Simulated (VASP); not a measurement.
# Al16CN16 (a cell with a defect) in VASP: notebook

Aim: see how the results for Al16CN16 (a cell with a defect) move with the level of theory and the settings. Levels: HSE06, PBE. Tasks: single point.

Program: VASP 6.6.1. These are calculated values, not measurements. Logs are shortened: lines on timing, memory, paths and dates and some standing lists are left out, and cuts for length are marked.

## 1. The cell of the first run

The cell holds a defect, 33 atoms: a = 6.260 Å, b = 6.260 Å, c = 10.035 Å, α = 90.00°, β = 90.00°, γ = 120.00°.

## 2. Single point, HSE06

POSCAR reads:

```
Al16CN16
1.0
    6.2595139100      0.0000000600      0.0000000000
   -3.1297570100      5.4208980300      0.0000000000
    0.0000000000      0.0000000000     10.0348065900
Al N C
16 16 1
Direct
    0.2896716800      0.1577540600      0.2541128400
    0.1719833500      0.3251365200      0.4998092500
    0.3331994400      0.1589893400      0.7502234900
    0.1796156100      0.3525889500      0.9936734700
    0.3399483300      0.6884607500      0.2495591900
    0.1707015700      0.8131408500      0.5060078100
    0.3441005900      0.6668142600      0.7490577500
    0.1691706300      0.8393773000      0.9987604800
    0.8534332600      0.2294950100      0.2231682600
    0.6536089800      0.2899016300      0.5040811400
    0.8365879500      0.1598882900      0.7516694200
    0.6628370600      0.3479889600      0.9993213900
    0.8432677400      0.6758406800      0.2694656700
    0.6734461800      0.7940628000      0.4954029700
    0.8364771000      0.6569338600      0.7471854500
    0.6807827600      0.8531117400      0.9998948800
    0.3262869400      0.1474817500      0.4440702500
    0.1851737000      0.3711918200      0.1786756200
    0.3316971100      0.1736514300      0.9382183400
    0.1699261100      0.3282449800      0.6888008500
    0.3400939800      0.6565119800      0.4394101700
    0.1621926500      0.8338384200      0.1865847000
    0.3479901800      0.6859403600      0.9376115600
    0.1734072000      0.8255936500      0.6936116600
    0.8337905500      0.1477582500      0.4259792400
    0.6504576100      0.3565256400      0.1899330100
    0.8402999400      0.1862417000      0.9408458900
    0.6655208300      0.3151795300      0.6932319500
    0.8402772700      0.6129409400      0.4583982100
    0.6675444400      0.8803533100      0.1899513900
    0.8355119500      0.6788402300      0.9373894700
    0.6763414600      0.8269485600      0.6860909300
   -0.1501244300     -0.0334221800      0.3271328500
```

INCAR.step1 reads:

```
ALGO     = Normal         # electronic algorithm
EDIFF    = 1E-5           # SCF threshold, eV
ENCUT    = 520            # plane-wave cutoff, eV
GGA      = PE             # functional
GGA_COMPAT= False        
ISIF     = 2              # what is computed and relaxed
ISMEAR   = -1             # smearing method
ISYM     = -1           
LASPH    = True           # aspherical terms in the spheres
LREAL    = Auto         
LWAVE    = True           # write WAVECAR
NBANDS   = 88             # bands
NELM     = 120            # most SCF steps
PREC     = Accurate       # precision mode
SIGMA    = 0.01           # smearing width, eV
```

INCAR.step2 reads:

```
ALGO     = Normal         # electronic algorithm
EDIFF    = 1E-6           # SCF threshold, eV
ENCUT    = 520            # plane-wave cutoff, eV
GGA      = PE             # functional
GGA_COMPAT= False        
HFSCREEN = 0.2079         # screening, 1/A
ISIF     = 2              # what is computed and relaxed
ISMEAR   = -1             # smearing method
ISTART   = 1            
ISYM     = -1           
LASPH    = True           # aspherical terms in the spheres
LCHARG   = True           # write CHGCAR
LELF     = True           # ELF
LHFCALC  = True           # exact exchange
LREAL    = Auto         
LVHAR    = True         
LWAVE    = False          # write WAVECAR
NBANDS   = 88             # bands
NELM     = 120            # most SCF steps
PREC     = Accurate       # precision mode
PRECFOCK = Fast         
SIGMA    = 0.01           # smearing width, eV
```

KPOINTS reads:

```
explicit points
1
Reciprocal
  0.25000000   0.25000000   0.25000000 1
```

Potentials or basis: VASP PAW PBE potentials, release 64 (Al, N, C).

Run with:

```
$ cat potpaw_PBE.64/Al/POTCAR potpaw_PBE.64/N/POTCAR potpaw_PBE.64/C/POTCAR > POTCAR
$ cp INCAR.step1 INCAR
$ mpirun -np 1 vasp_std > vasp.out
$ cp INCAR.step2 INCAR
$ mpirun -np 1 vasp_std > vasp.out
```

OUTCAR:

```text
EDIFF = 1E-6
   ENCUT = 520
   GGA = PE
   HFSCREEN = 0.2079
   ISIF = 2
   ISMEAR = -1
   ISTART = 1
   ISYM = -1
   LASPH = True
   LHFCALC = True
   LREAL = Auto
   NELM = 120
   PREC = Accurate
   PRECFOCK = Fast

 ion  position               nearest neighbor table
   1  0.290  0.158  0.254-  22 1.89  18 1.91  17 1.92  26 2.06  33 2.50   2 2.91  13 2.92   9 3.00
                             8 3.10   4 3.10   5 3.11   6 3.16   5 3.18  10 3.21  12 3.26   9 3.34
   2  0.172  0.325  0.500-  17 1.89  21 1.90  20 1.90  25 1.98   1 2.91  14 3.04   6 3.06   3 3.08
                             7 3.11  11 3.11  10 3.13  10 3.14   5 3.19   6 3.20  14 3.23   9 3.29
   3  0.333  0.159  0.750-  19 1.89  28 1.89  24 1.89  20 1.91  10 3.03   8 3.04   2 3.08  12 3.08
                             6 3.09   4 3.09  11 3.11   7 3.12  15 3.13  15 3.13   7 3.15  11 3.15
   4  0.180  0.353  0.994-  18 1.86  19 1.88  23 1.89  27 1.91   9 2.91   7 2.99  12 3.04  11 3.06
                             8 3.08   3 3.09   1 3.10  16 3.13  16 3.14   5 3.15   8 3.18  12 3.22
   5  0.340  0.688  0.250-  18 1.86  22 1.86  30 1.88  21 1.92   9 2.97   6 3.03   8 3.06  13 3.08
                            14 3.08   1 3.11  16 3.11   4 3.15   1 3.18   2 3.19  13 3.20   9 3.31
   6  0.171  0.813  0.506-  29 1.87  24 1.88  21 1.89  17 1.92  13 2.97   7 2.99  10 3.00  15 3.02
                             5 3.03  14 3.06   2 3.06   3 3.09   1 3.16   2 3.20  14 3.21  10 3.26
   7  0.344  0.667  0.749-  24 1.87  23 1.90  32 1.91  20 1.93   4 2.99   6 2.99  11 3.08  16 3.11
                             2 3.11  15 3.11   3 3.12  14 3.12   8 3.13   3 3.15  15 3.15  11 3.18
   8  0.169  0.839  0.999-  22 1.89  23 1.90  31 1.91  19 1.91   3 3.04   5 3.06   4 3.08   1 3.10
                            16 3.10  15 3.10  12 3.12   7 3.13  12 3.14  16 3.16   4 3.18  13 3.24
   9  0.853  0.229  0.223-  26 1.84  18 1.86  30 1.92  33 1.94  25 2.09  12 2.81  13 2.86   4 2.91
                             5 2.97   1 3.00  16 3.03  10 3.18   2 3.29   5 3.31   1 3.34
  10  0.654  0.290  0.504-  29 1.82  17 1.88  28 1.90  25 1.92   6 3.00  11 3.01   3 3.03  14 3.10
                             2 3.13   2 3.14  15 3.15  13 3.15  14 3.17   9 3.18   1 3.21   6 3.26
  11  0.837  0.160  0.752-  28 1.86  27 1.90  20 1.91  32 1.92  16 3.00  10 3.01   4 3.06   7 3.08
                             3 3.11  15 3.11   2 3.11   3 3.15  15 3.15  12 3.17   7 3.18  14 3.25
  12  0.663  0.348  0.999-  19 1.90  31 1.90  26 1.92  27 1.93   9 2.81  15 3.04   4 3.04   3 3.08
                            16 3.11   8 3.12   8 3.14  16 3.16  11 3.17   4 3.22  13 3.24   1 3.26
  13  0.843  0.676  0.269-  33 1.89  26 1.92  22 1.92  29 1.93  30 2.21  14 2.76   9 2.86   1 2.92
                             6 2.97   5 3.08  10 3.15   5 3.20   8 3.24  12 3.24  16 3.27   1 3.36
  14  0.673  0.794  0.495-  21 1.90  29 1.92  32 1.92  33 2.01  25 2.04  13 2.76  15 3.01   2 3.04
                             6 3.06   5 3.08  10 3.10   7 3.12  10 3.17   6 3.21   2 3.23  11 3.25
  15  0.836  0.657  0.747-  32 1.89  24 1.90  31 1.91  28 1.93  14 3.01   6 3.02  12 3.04   8 3.10
                            11 3.11   7 3.11   3 3.13   3 3.13   7 3.15  10 3.15  11 3.15  16 3.18
  16  0.681  0.853  1.000-  31 1.89  27 1.90  23 1.91  30 1.92  11 3.00   9 3.03   8 3.10  12 3.11
                             7 3.11   5 3.11   4 3.13   4 3.14  12 3.16   8 3.16  15 3.18  13 3.27
  17  0.326  0.147  0.444-  10 1.88   2 1.89   6 1.92   1 1.92
  18  0.185  0.371  0.179-   9 1.86   4 1.86   5 1.86   1 1.91
  19  0.332  0.174  0.938-   4 1.88   3 1.89  12 1.90   8 1.91
  20  0.170  0.328  0.689-   2 1.90   3 1.91  11 1.91   7 1.93
  21  0.340  0.657  0.439-   6 1.89   2 1.90  14 1.90   5 1.92
  22  0.162  0.834  0.187-   5 1.86   8 1.89   1 1.89  13 1.92
  23  0.348  0.686  0.938-   4 1.89   7 1.90   8 1.90  16 1.91
  24  0.173  0.826  0.694-   7 1.87   6 1.88   3 1.89  15 1.90
  25  0.834  0.148  0.426-  33 1.55  10 1.92   2 1.98  14 2.04   9 2.09
  26  0.650  0.357  0.190-   9 1.84  12 1.92  13 1.92   1 2.06
  27  0.840  0.186  0.941-  16 1.90  11 1.90   4 1.91  12 1.93
  28  0.666  0.315  0.693-  11 1.86   3 1.89  10 1.90  15 1.93
  29  0.840  0.613  0.458-  10 1.82   6 1.87  14 1.92  13 1.93
  30  0.668  0.880  0.190-  33 1.69   5 1.88  16 1.92   9 1.92  13 2.21
  31  0.836  0.679  0.937-  16 1.89  12 1.90   8 1.91  15 1.91
  32  0.676  0.827  0.686-  15 1.89   7 1.91  11 1.92  14 1.92
  33  0.850  0.967  0.327-  25 1.55  30 1.69  13 1.89   9 1.94  14 2.01   1 2.50

IMPORTANT INFORMATION: All symmetrisations will be switched off!
NOSYMM: (Re-)initialisation of all symmetry stuff for point group C_1.

----------------------------------------------------------------------------------------

                                     Primitive cell

  volume of cell :     340.5029

  direct lattice vectors                    reciprocal lattice vectors
     6.259513910  0.000000060  0.000000000     0.159756813  0.092235641  0.000000000
    -3.129757010  5.420898030  0.000000000    -0.000000002  0.184471279  0.000000000
     0.000000000  0.000000000 10.034806590     0.000000000  0.000000000  0.099653141

  length of vectors
     6.259513910  6.259513910 10.034806590     0.184471279  0.184471279  0.099653141

  position of ions in fractional coordinates (direct lattice)
     0.289671680  0.157754060  0.254112840
     0.171983350  0.325136520  0.499809250
     0.333199440  0.158989340  0.750223490
     0.179615610  0.352588950  0.993673470
     0.339948330  0.688460750  0.249559190
     0.170701570  0.813140850  0.506007810
[... 25 lines left out ...]
     0.676341460  0.826948560  0.686090930
     0.849875570  0.966577820  0.327132850

  ion indices of the primitive-cell ions
   primitive index   ion index
                 1           1
                 2           2
                 3           3
                 4           4
                 5           5
                 6           6
[... 25 lines left out ...]
                32          32
                33          33

----------------------------------------------------------------------------------------

 KPOINTS: explicit points

Read explicit list of k-points.

 Found      1 k-points:

 Following reciprocal coordinates:
            Coordinates               Weight
  0.250000  0.250000  0.250000      1.000000
   k-points           NKPTS =      1   k-points in BZ     NKDIM =      1   number of bands    NBANDS=     88
   number of dos      NEDOS =    301   number of ions     NIONS =     33
   total plane-waves  NPLWV = 184320
   dimension x,y,z NGX =    48 NGY =   48 NGZ =   80
   dimension x,y,z NGXF=    96 NGYF=   96 NGZF=  160
   ions per type =              16  16   1
   NGX,Y,Z   is equivalent  to a cutoff of  12.75, 12.75, 13.25 a.u.
   NGXF,Y,Z  is equivalent  to a cutoff of  25.50, 25.50, 26.51 a.u.
 SYSTEM =  unknown system
   PREC   = accura    normal or accurate (medium, high low for compatibility)
   ISTART =      1    job   : 0-new  1-cont  2-samecut
   ICHARG =      0    charge: 1-file 2-atom 10-const
   ISPIN  =      1    spin polarized calculation?
   LNONCOLLINEAR =      F non collinear calculations
   LSORBIT =      F    spin-orbit coupling
   LASPH  =      T    aspherical Exc in radial PAW
   ENCUT  =  520.0 eV  38.22 Ry    6.18 a.u.  11.64 11.64 18.66*2*pi/ulx,y,z
   NELM   =    120;   NELMIN=  2; NELMDL=  0     # of ELM steps
   EDIFF  = 0.1E-05   stopping-criterion for ELM
   LREAL  =      T    real-space projection
   EDIFFG = 0.1E-04   stopping-criterion for IOM
   NSW    =      0    number of steps for IOM
   IBRION =     -1    ionic relax: 0-MD 1-quasi-New 2-CG
   NFREE  =      0    steps in history (QN), initial steepest desc. (CG)
   ISIF   =      2    stress and relaxation
   ISYM   =     -1    0-nonsym 1-usesym 2-fastsym
   POTIM  = 0.5000    time-step for ionic-motion
   TEBEG  =    0.0;   TEEND  =   0.0 temperature during run
   PSTRESS=    0.0 pullay stress
   NELECT =     132.0000    total number of electrons
   NUPDOWN=      -1.0000    fix difference up-down
   EMIN   =  10.00;   EMAX   =-10.00  energy-range for DOS
   EFERMI =   0.00;   METHOD = LEGACY
   ISMEAR =    -1;   SIGMA  =   0.01  broadening in eV -4-tet -1-fermi 0-gaus
   EFERMI_NEDOS =   21; number of points for ismear=-14 and -15
   IALGO  =     38    algorithm
   IMIX   =      1    mixing-type and parameters
     AMIX     =   0.40;   BMIX     =  1.00
     AMIX_MAG =   1.60;   BMIX_MAG =  1.00
  volume/ion in A,a.u.               =      10.32        69.63
  Fermi-wavevector in a.u.,A,eV,Ry     =   1.193693  2.255752 19.386971  1.424902
  Thomas-Fermi vector in A             =   2.329701
   LORBIT       =      0    0 simple, 1 ext, 2 COOP (PROOUT), +10 PAW based schemes
   GGA     = PE    functional components
   LHFCALC =     T    Hartree Fock is set to
   PRECFOCK=fast      Normal, Fast or Accurate (Low or Medium for compatibility)
   ENCUT4O =  -1.0   cutoff for four orbital integrals eV
   NKREDX  =     1    reduce k-point grid by
   NKREDY  =     1    reduce k-point grid by
   NKREDZ  =     1    reduce k-point grid by
   AEXX    =    0.2500 exact exchange contribution
   HFSCREEN=    0.2079 screening length (either q_TF or 0.3 A-1)
   HFSCREENC=   0.2079 screening length for correlation (either q_TF or 0.3 A-1)
   ENCUTFOCK=  -1.0 apply spherical cutoff to Coloumb kernel
   IVDW    =     0    specifies the selected vdW correction
   LEPSILON=     F    determine dielectric tensor
   LRPA    =     F    only Hartree local field effects (RPA)
 non-spin polarized calculation
  energy-cutoff  :      520.00
  volume of cell :      340.50
 maximum number of plane-waves:      9148
 NGX is ok and might be reduce to    48

 number of electron     132.0000003 magnetization

 Free energy of the ion-electron system (eV)
  ---------------------------------------------------
  ext. energy  EPLUGINS =         0.00000000
  ---------------------------------------------------
  free energy    TOTEN  =      -285.65437800 eV

  energy without entropy =     -285.65437800  energy(sigma->0) =     -285.65437800

 E-fermi :   7.6598     XC(G=0):  -9.0447

 val. band max:        7.4171613708   @ k =   0.2500   0.2500   0.2500
 cond. band min:      11.6576029419   @ k =   0.2500   0.2500   0.2500
 fundamental gap:      4.2404415711
 Fermi energy:         7.6597532499

 k-point     1 :       0.2500    0.2500    0.2500
  band No.  band energies     occupation
      1     -12.4386      2.00000
      2     -10.7623      2.00000
      3     -10.2964      2.00000
      4     -10.2311      2.00000
      5     -10.0636      2.00000
      6      -9.8745      2.00000
[... 70 lines left out ...]
     77      13.4641      0.00000
     78      13.5980      0.00000
 [bands above 78 left out]

------------------------ aborting loop because EDIFF is reached ----------------------------------------

  FORCE on cell =-STRESS in cart. coord.  units (eV):
  Direction    XX          YY          ZZ          XY          YZ          ZX
  --------------------------------------------------------------------------------------
  -------------------------------------------------------------------------------------
  Total       -6.0049225     -9.6963099     -0.1786497    -11.3810439    -10.6939443      5.0193697
  in kB      -28.2551184    -45.6242999     -0.8406052    -53.5515230    -50.3184953     23.6177713
  external PRESSURE =     -24.9066745 kB  Pullay stress =       0.0000000 kB

 VOLUME and BASIS-vectors are now :
 -----------------------------------------------------------------------------
  energy-cutoff  :      520.00
  volume of cell :      340.50
      direct lattice vectors                 reciprocal lattice vectors
     6.259513910  0.000000060  0.000000000     0.159756813  0.092235641  0.000000000
    -3.129757010  5.420898030  0.000000000    -0.000000002  0.184471279  0.000000000
     0.000000000  0.000000000 10.034806590     0.000000000  0.000000000  0.099653141

 POSITION                                       TOTAL-FORCE (eV/Angst)
 -----------------------------------------------------------------------------------
      1.31947      0.85517      2.54997        -0.015171     -0.042574      0.004085
      0.05893      1.76253      5.01549         0.013952     -0.010992      0.022727
      1.58807      0.86187      7.52835         0.003226      0.004765      0.035992
      0.02079      1.91135      9.97132         0.015151      0.017297      0.050514
     -0.02680      3.73208      2.50428         0.033362      0.031420     -0.047746
     -1.47642      4.40795      5.07769        -0.028088     -0.033197      0.023100
[... 25 lines left out ...]
      1.64542      4.48280      6.88479         0.003592     -0.020898     -0.009122
      2.29465      5.23972      3.28271        -0.160072      0.010863     -0.132003
 -----------------------------------------------------------------------------------
    total drift:                                0.013616      0.008242      0.015145

  FREE ENERGIE OF THE ION-ELECTRON SYSTEM (eV)
  ---------------------------------------------------
  free  energy   TOTEN  =      -285.6543780012 eV

  energy  without entropy=     -285.6543780012  energy(sigma->0) =     -285.65437800
```

Run time: 10 min. Hardware: 1 thread of Intel Xeon 8259CL, shared host; peak memory 0.61 GiB.

What came out:

* Free energy: -285.6544 eV
* Pressure: -2.5 GPa
* Largest force: 0.208 eV/Å
* Band gap on the k mesh: 4.24 eV

Forces in eV/Å, atoms in the order of the input:
```
Al  -0.015 -0.043  0.004
Al   0.014 -0.011  0.023
Al   0.003  0.005  0.036
Al   0.015  0.017  0.051
Al   0.033  0.031 -0.048
Al  -0.028 -0.033  0.023
Al  -0.027  0.015  0.036
Al   0.009  0.004  0.026
Al   0.024 -0.138  0.056
Al  -0.006  0.115 -0.031
Al  -0.016  0.030  0.026
Al  -0.025  0.012  0.009
Al   0.006  0.063  0.043
Al   0.017 -0.006 -0.045
Al  -0.010  0.026  0.022
Al  -0.025 -0.007  0.016
N    0.003  0.007  0.014
N   -0.090 -0.031  0.003
N    0.001  0.021 -0.031
N    0.008 -0.008 -0.018
N    0.005  0.001 -0.002
N    0.007 -0.004  0.020
N   -0.014 -0.033 -0.034
N    0.019 -0.009 -0.047
N    0.049 -0.064 -0.037
N    0.162  0.030 -0.037
N    0.017 -0.032 -0.013
N    0.014 -0.036 -0.052
N   -0.037  0.009 -0.029
N    0.044  0.093  0.165
N   -0.002 -0.013 -0.006
N    0.004 -0.021 -0.009
C   -0.160  0.011 -0.132
```

Stress tensor (GPa, compression positive):
```
-2.83 -5.36  2.36
-5.36 -4.56 -5.03
 2.36 -5.03 -0.08
```

Levels at points of the mesh, in eV from the valence-band top:
```
           k point  band 64  band 65  band 66  band 67  band 68  band 69
(0.25, 0.25, 0.25)    -2.61    -1.47     0.00     4.24     4.58     4.92
```

Caveat: the PAW data sets were made with another functional, which shifts forces and pressure a little.

## 3. Single point, PBE

INCAR reads:

```
ALGO = Normal
EDIFF = 1E-6
ENCUT = 520
GGA = PE
GGA_COMPAT = False
ISIF = 2
ISMEAR = -1
ISYM = -1
LASPH = True
LCHARG = False
LREAL = Auto
LWAVE = False
NBANDS = 88
NELM = 120
PREC = Accurate
SIGMA = 0.01
```

KPOINTS reads:

```
explicit points
4
Reciprocal
  0.25000000   0.25000000   0.25000000 2
  0.25000000   0.25000000   0.75000000 2
  0.25000000   0.75000000   0.25000000 2
  0.25000000   0.75000000   0.75000000 2
```

POSCAR is that of step 2.

Potentials or basis: VASP PAW PBE potentials, release 64 (Al, N, C).

Run with:

```
$ cat potpaw_PBE.64/Al/POTCAR potpaw_PBE.64/N/POTCAR potpaw_PBE.64/C/POTCAR > POTCAR
$ mpirun -np 1 vasp_std > vasp.out
```

Run time: 4.4 min. Hardware: 1 thread of Intel Xeon Platinum 8488C (Sapphire Rapids), shared host; peak memory 0.45 GiB.

The run converged. Its results:

* Free energy: -239.4415 eV
* Pressure: 3.7 GPa
* Largest force: 0.381 eV/Å
* Band gap on the k mesh: 2.57 eV

Forces in eV/Å, atoms in the order of the input:
```
Al   0.132 -0.016 -0.112
Al  -0.130  0.094 -0.078
Al   0.126 -0.079 -0.062
Al  -0.094  0.102 -0.120
Al   0.088 -0.024 -0.086
Al  -0.192 -0.062 -0.089
Al   0.109 -0.076 -0.079
Al  -0.102  0.076 -0.074
Al   0.082 -0.150 -0.027
Al  -0.058  0.238 -0.078
Al   0.143 -0.066 -0.098
Al  -0.144  0.076 -0.093
Al   0.145 -0.147 -0.180
Al  -0.076 -0.005  0.042
Al   0.129 -0.046 -0.116
Al  -0.181  0.002 -0.107
N    0.045 -0.044  0.017
N   -0.037  0.022  0.238
N    0.187 -0.075  0.128
N   -0.220  0.114  0.134
N    0.210 -0.152 -0.001
N   -0.069  0.006  0.077
N    0.196 -0.138  0.003
N   -0.202  0.110  0.030
N    0.218  0.081  0.039
N   -0.185  0.182  0.084
N    0.197 -0.102  0.181
N   -0.203  0.086  0.044
N    0.316 -0.099  0.188
N   -0.215 -0.064  0.248
N    0.195 -0.133  0.087
N   -0.149  0.090  0.044
C   -0.260  0.198 -0.185
```

Stress tensor (GPa, compression positive):
```
 2.74 -1.96  2.08
-1.96  5.06 -4.61
 2.08 -4.61  3.32
```

Levels at points of the mesh, in eV from the valence-band top:
| k point | band 62 | band 63 | band 64 | band 65 | band 66 | band 67 | band 68 | band 69 | band 70 | band 71 |
| --- | --- | --- | --- | --- | --- | --- | --- | --- | --- | --- |
| (0.25, 0.25, 0.25) | -2.72 | -2.67 | -2.40 | -1.40 | -0.02 | 2.92 | 3.25 | 3.58 | 3.82 | 3.98 |
